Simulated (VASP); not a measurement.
# BiW (rocksalt type) (Fm-3m) in VASP: further runs

The runs below take BiW (rocksalt type) through single point, with PBEsol.

Everything below comes from runs of VASP 6.6.1. Logs are shortened: lines on timing, memory, paths and dates and some standing lists are left out, and cuts for length are marked.

## 1. The cell of the first run

Symmetry: Fm-3m, No. 225, cubic system. The conventional cell has a = 5.639 Å, b = 5.639 Å, c = 5.639 Å, α = 90.00°, β = 90.00°, γ = 90.00°. Within 3.7 Å of W (site symmetry m-3m) lie 6 Bi at 2.82 Å. Bi (site symmetry m-3m) has 6 W at 2.82 Å within 3.7 Å.

## 2. Single point, PBEsol (22.42 Å³/atom)

Contents of INCAR:

```
SYSTEM = BiW
ALGO = Normal
EDIFF = 1E-6
ENCUT = 500
GGA = PS
GGA_COMPAT = .FALSE.
ISIF = 2
ISMEAR = -1
LASPH = .TRUE.
LCHARG = .FALSE.
LREAL = .FALSE.
LWAVE = .FALSE.
NBANDS = 22
NELM = 120
PREC = Accurate
SIGMA = 0.05
```

Contents of KPOINTS:

```
k-points
0
G
  11 11 11
  0 0 0
```

Contents of POSCAR:

```
BiW
1.0
    0.0000000000      2.8196225129      2.8196225129
    2.8196225129      0.0000000000      2.8196225129
    2.8196225129      2.8196225129      0.0000000000
W Bi
1 1
Direct
    0.0000000000      0.0000000000      0.0000000000
    0.5000000000      0.5000000000      0.5000000000
```

Potentials or basis: VASP PAW PBE potentials, release 64 (W_sv, Bi_d).

Started as:

```
$ cat potpaw_PBE.64/W_sv/POTCAR potpaw_PBE.64/Bi_d/POTCAR > POTCAR
$ mpirun -np 1 vasp_std > vasp.out
```

OUTCAR:

```text
SYSTEM = BiW
   EDIFF = 1E-6
   ENCUT = 500
   GGA = PS
   ISIF = 2
   ISMEAR = -1
   LASPH = .TRUE.
   LREAL = .FALSE.
   NELM = 120
   PREC = Accurate

 ion  position               nearest neighbor table
   1  0.000  0.000  0.000-   2 2.82   2 2.82   2 2.82   2 2.82   2 2.82   2 2.82
   2  0.500  0.500  0.500-   1 2.82   1 2.82   1 2.82   1 2.82   1 2.82   1 2.82

  LATTYP: Found a face centered cubic cell.
 ALAT       =     5.6392450258

  Lattice vectors:

 A1 = (   0.0000000000,   2.8196225129,   2.8196225129)
 A2 = (   2.8196225129,   0.0000000000,   2.8196225129)
 A3 = (   2.8196225129,   2.8196225129,   0.0000000000)

Analysis of symmetry for initial positions (statically):
=====================================================================
 Subroutine PRICEL returns:
 Original cell was already a primitive cell.

 Routine SETGRP: Setting up the symmetry group for a
 face centered cubic supercell.

 Subroutine GETGRP returns: Found 48 space group operations
 (whereof 48 operations were pure point group operations)
 out of a pool of 48 trial point group operations.

The static configuration has the point symmetry O_h .

Analysis of symmetry for dynamics (positions and initial velocities):
=====================================================================
 Subroutine PRICEL returns:
 Original cell was already a primitive cell.

 Routine SETGRP: Setting up the symmetry group for a
 face centered cubic supercell.

 Subroutine GETGRP returns: Found 48 space group operations
 (whereof 48 operations were pure point group operations)
 out of a pool of 48 trial point group operations.

The dynamic configuration has the point symmetry O_h .

 Subroutine INISYM returns: Found 48 space group operations
 (whereof 48 operations are pure point group operations),
 and found     1 'primitive' translations

----------------------------------------------------------------------------------------

                                     Primitive cell

  volume of cell :      44.8335

  direct lattice vectors                    reciprocal lattice vectors
     0.000000000  2.819622513  2.819622513    -0.177328702  0.177328702  0.177328702
     2.819622513  0.000000000  2.819622513     0.177328702 -0.177328702  0.177328702
     2.819622513  2.819622513  0.000000000     0.177328702  0.177328702 -0.177328702

  length of vectors
     3.987548399  3.987548399  3.987548399     0.307142321  0.307142321  0.307142321

  position of ions in fractional coordinates (direct lattice)
     0.000000000  0.000000000  0.000000000
     0.500000000  0.500000000  0.500000000

  ion indices of the primitive-cell ions
   primitive index   ion index
                 1           1
                 2           2

----------------------------------------------------------------------------------------

 KPOINTS: k-points

Automatic generation of k-mesh.
 Grid dimensions read from file:
 generate k-points for:   11   11   11

 Generating k-lattice:

  Cartesian coordinates                     Fractional coordinates (reciprocal lattice)
    -0.016120791  0.016120791  0.016120791     0.090909091  0.000000000  0.000000000
     0.016120791 -0.016120791  0.016120791     0.000000000  0.090909091  0.000000000
     0.016120791  0.016120791 -0.016120791     0.000000000  0.000000000  0.090909091

  Length of vectors
     0.027922029  0.027922029  0.027922029

  Shift w.r.t. Gamma in fractional coordinates (k-lattice)
     0.000000000  0.000000000  0.000000000

 Subroutine IBZKPT returns following result:
 ===========================================

 Found     56 irreducible k-points:

 Following reciprocal coordinates:
            Coordinates               Weight
  0.000000  0.000000  0.000000      1.000000
  0.090909  0.000000  0.000000      8.000000
  0.181818  0.000000  0.000000      8.000000
  0.272727  0.000000  0.000000      8.000000
  0.363636  0.000000  0.000000      8.000000
  0.454545  0.000000  0.000000      8.000000
[... 16 lines left out ...]
 -0.272727  0.181818  0.000000     24.000000
 -0.181818  0.181818  0.000000     12.000000
 [... further k-points ...]
   k-points           NKPTS =     56   k-points in BZ     NKDIM =     56   number of bands    NBANDS=     22
   number of dos      NEDOS =    301   number of ions     NIONS =      2
   total plane-waves  NPLWV =  27000
   dimension x,y,z NGX =    30 NGY =   30 NGZ =   30
   dimension x,y,z NGXF=    60 NGYF=   60 NGZF=   60
   ions per type =               1   1
   NGX,Y,Z   is equivalent  to a cutoff of  12.51, 12.51, 12.51 a.u.
   NGXF,Y,Z  is equivalent  to a cutoff of  25.01, 25.01, 25.01 a.u.
 SYSTEM =  BiW
   PREC   = accura    normal or accurate (medium, high low for compatibility)
   ISTART =      0    job   : 0-new  1-cont  2-samecut
   ICHARG =      2    charge: 1-file 2-atom 10-const
   ISPIN  =      1    spin polarized calculation?
   LNONCOLLINEAR =      F non collinear calculations
   LSORBIT =      F    spin-orbit coupling
   LASPH  =      T    aspherical Exc in radial PAW
   ENCUT  =  500.0 eV  36.75 Ry    6.06 a.u.   7.27  7.27  7.27*2*pi/ulx,y,z
   NELM   =    120;   NELMIN=  2; NELMDL= -5     # of ELM steps
   EDIFF  = 0.1E-05   stopping-criterion for ELM
   LREAL  =      F    real-space projection
   EDIFFG = 0.1E-04   stopping-criterion for IOM
   NSW    =      0    number of steps for IOM
   IBRION =     -1    ionic relax: 0-MD 1-quasi-New 2-CG
   NFREE  =      0    steps in history (QN), initial steepest desc. (CG)
   ISIF   =      2    stress and relaxation
   ISYM   =      2    0-nonsym 1-usesym 2-fastsym
   POTIM  = 0.5000    time-step for ionic-motion
   TEBEG  =    0.0;   TEEND  =   0.0 temperature during run
   PSTRESS=    0.0 pullay stress
   NELECT =      29.0000    total number of electrons
   NUPDOWN=      -1.0000    fix difference up-down
   EMIN   =  10.00;   EMAX   =-10.00  energy-range for DOS
   EFERMI =   0.00;   METHOD = LEGACY
   ISMEAR =    -1;   SIGMA  =   0.05  broadening in eV -4-tet -1-fermi 0-gaus
   EFERMI_NEDOS =   21; number of points for ismear=-14 and -15
   IALGO  =     38    algorithm
   IMIX   =      4    mixing-type and parameters
     AMIX     =   0.40;   BMIX     =  1.00
     AMIX_MAG =   1.60;   BMIX_MAG =  1.00
  volume/ion in A,a.u.               =      22.42       151.28
  Fermi-wavevector in a.u.,A,eV,Ry     =   1.415815  2.675503 27.273318  2.004532
  Thomas-Fermi vector in A             =   2.537214
   LORBIT       =      0    0 simple, 1 ext, 2 COOP (PROOUT), +10 PAW based schemes
   GGA     = PS    functional components
   LHFCALC =     F    Hartree Fock is set to
   AEXX    =    0.0000 exact exchange contribution
   IVDW    =     0    specifies the selected vdW correction
   LEPSILON=     F    determine dielectric tensor
   LRPA    =     F    only Hartree local field effects (RPA)
 non-spin polarized calculation
  energy-cutoff  :      500.00
  volume of cell :       44.83
 maximum number of plane-waves:      1159
 NGX is ok and might be reduce to    30

 number of electron      29.0000000 magnetization

 Free energy of the ion-electron system (eV)
  ---------------------------------------------------
  ext. energy  EPLUGINS =         0.00000000
  ---------------------------------------------------
  free energy    TOTEN  =       -14.43755587 eV

  energy without entropy =      -14.40013970  energy(sigma->0) =      -14.41884778

 E-fermi :   9.6255     XC(G=0): -11.8628

 val. band max:        9.6246981813   @ k =  -0.3636   0.3636   0.1818
 cond. band min:       9.6315884477   @ k =   0.3636   0.0000   0.0000
 fundamental gap:      0.0068902664
 Fermi energy:         9.6255155096

 k-point     1 :       0.0000    0.0000    0.0000
  band No.  band energies     occupation
      1     -64.5647      2.00000
      2     -28.8027      2.00000
      3     -28.8027      2.00000
      4     -28.8027      2.00000
      5     -13.3850      2.00000
      6     -13.3850      2.00000
[... 14 lines left out ...]
     21      20.1919      0.00000
     22      20.1919      0.00000

 k-point     2 :       0.0909    0.0000    0.0000
  band No.  band energies     occupation
      1     -64.5647      2.00000
      2     -28.8058      2.00000
      3     -28.8036      2.00000
      4     -28.8036      2.00000
      5     -13.3800      2.00000
      6     -13.3800      2.00000
[... 14 lines left out ...]
     21      19.3009      0.00000
     22      19.8120      0.00000

 k-point     3 :       0.1818    0.0000    0.0000
  band No.  band energies     occupation
      1     -64.5646      2.00000
      2     -28.8140      2.00000
      3     -28.8059      2.00000
      4     -28.8059      2.00000
      5     -13.3667      2.00000
      6     -13.3667      2.00000
[... 14 lines left out ...]
     21      18.5086      0.00000
     22      18.9274      0.00000

 k-point     4 :       0.2727    0.0000    0.0000
  band No.  band energies     occupation
      1     -64.5643      2.00000
      2     -28.8247      2.00000
      3     -28.8090      2.00000
      4     -28.8090      2.00000
      5     -13.3497      2.00000
      6     -13.3497      2.00000
[... 14 lines left out ...]
     21      17.9078      0.00000
     22      18.3073      0.00000

 k-point     5 :       0.3636    0.0000    0.0000
  band No.  band energies     occupation
      1     -64.5641      2.00000
      2     -28.8345      2.00000
      3     -28.8117      2.00000
      4     -28.8117      2.00000
      5     -13.3347      2.00000
      6     -13.3347      2.00000
[... 14 lines left out ...]
     21      17.0303      0.00000
     22      19.5295      0.00000

 k-point     6 :       0.4545    0.0000    0.0000
  band No.  band energies     occupation
      1     -64.5640      2.00000
      2     -28.8403      2.00000
      3     -28.8134      2.00000
      4     -28.8134      2.00000
      5     -13.3261      2.00000
      6     -13.3261      2.00000
[... 14 lines left out ...]
     21      16.5223      0.00000
     22      19.8976      0.00000

 k-point     7 :       0.0909    0.0909    0.0000
  band No.  band energies     occupation
      1     -64.5647      2.00000
      2     -28.8068      2.00000
      3     -28.8038      2.00000
      4     -28.8038      2.00000
      5     -13.3827      2.00000
      6     -13.3748      2.00000
[... 324 lines left out ...]
      6     -13.3399      2.00000
[... 14 lines left out ...]
     21      18.9901      0.00000
     22      20.0347      0.00000

 k-point    21 :      -0.4545    0.1818    0.0000
  band No.  band energies     occupation
      1     -64.5639      2.00000
      2     -28.8365      2.00000
      3     -28.8180      2.00000
      4     -28.8146      2.00000
      5     -13.3449      2.00000
      6     -13.3274      2.00000
[... 14 lines left out ...]
     21      18.8790      0.00000
     22      20.2663      0.00000

 k-point    22 :      -0.3636    0.1818    0.0000
  band No.  band energies     occupation
      1     -64.5640      2.00000
      2     -28.8354      2.00000
      3     -28.8174      2.00000
      4     -28.8142      2.00000
      5     -13.3505      2.00000
      6     -13.3215      2.00000
[... 14 lines left out ...]
     21      18.4872      0.00000
     22      20.0531      0.00000

 k-point    23 :      -0.2727    0.1818    0.0000
  band No.  band energies     occupation
      1     -64.5641      2.00000
      2     -28.8313      2.00000
      3     -28.8147      2.00000
      4     -28.8125      2.00000
      5     -13.3573      2.00000
      6     -13.3244      2.00000
[... 14 lines left out ...]
     21      17.6473      0.00000
     22      19.6683      0.00000

 k-point    24 :      -0.1818    0.1818    0.0000
  band No.  band energies     occupation
      1     -64.5643      2.00000
      2     -28.8253      2.00000
      3     -28.8110      2.00000
      4     -28.8100      2.00000
      5     -13.3634      2.00000
      6     -13.3357      2.00000
[... 14 lines left out ...]
     21      17.4678      0.00000
     22      18.9868      0.00000

 [... further k-points ...]

------------------------ aborting loop because EDIFF is reached ----------------------------------------

  FORCE on cell =-STRESS in cart. coord.  units (eV):
  Direction    XX          YY          ZZ          XY          YZ          ZX
  --------------------------------------------------------------------------------------
  -------------------------------------------------------------------------------------
  Total        0.0237561      0.0237561      0.0237561      0.0000000     -0.0000000      0.0000000
  in kB        0.8489501      0.8489501      0.8489501      0.0000000     -0.0000000      0.0000000
  external PRESSURE =       0.8489501 kB  Pullay stress =       0.0000000 kB

 VOLUME and BASIS-vectors are now :
 -----------------------------------------------------------------------------
  energy-cutoff  :      500.00
  volume of cell :       44.83
      direct lattice vectors                 reciprocal lattice vectors
     0.000000000  2.819622513  2.819622513    -0.177328702  0.177328702  0.177328702
     2.819622513  0.000000000  2.819622513     0.177328702 -0.177328702  0.177328702
     2.819622513  2.819622513  0.000000000     0.177328702  0.177328702 -0.177328702

 POSITION                                       TOTAL-FORCE (eV/Angst)
 -----------------------------------------------------------------------------------
      0.00000      0.00000      0.00000        -0.000000      0.000000      0.000000
      2.81962      2.81962      2.81962         0.000000     -0.000000     -0.000000
 -----------------------------------------------------------------------------------
    total drift:                                0.000000      0.000000      0.000000

  FREE ENERGIE OF THE ION-ELECTRON SYSTEM (eV)
  ---------------------------------------------------
  free  energy   TOTEN  =       -14.4375558663 eV

  energy  without entropy=      -14.4001397024  energy(sigma->0) =      -14.41884778
```

It took 47 s on 1 thread of Intel Xeon 8481C, shared host; peak memory 0.2 GiB.

What came out:

```
Free energy            : -14.4376 eV
Pressure               : 0.1 GPa
Band gap on the k mesh : zero (an odd number of electrons rules out a gap without spin polarisation)
```

Levels at points of the mesh, in eV from the Fermi level:
| k point | band 11 | band 12 | band 13 | band 14 | band 15 | band 16 | band 17 | band 18 | band 19 | band 20 |
| --- | --- | --- | --- | --- | --- | --- | --- | --- | --- | --- |
| (0.00, 0.00, 0.00) | -1.26 | -1.26 | -1.26 | -0.61 | -0.61 | 1.16 | 1.16 | 1.16 | 3.47 | 6.29 |

Caveat: the PAW data sets were made with another functional, which shifts forces and pressure a little; spin-orbit coupling is left out, which moves the levels of the heavy elements.

(Part 1 of 2 ends here.)

The gap in the log of VASP goes by the Fermi energy; the results here count the filled bands.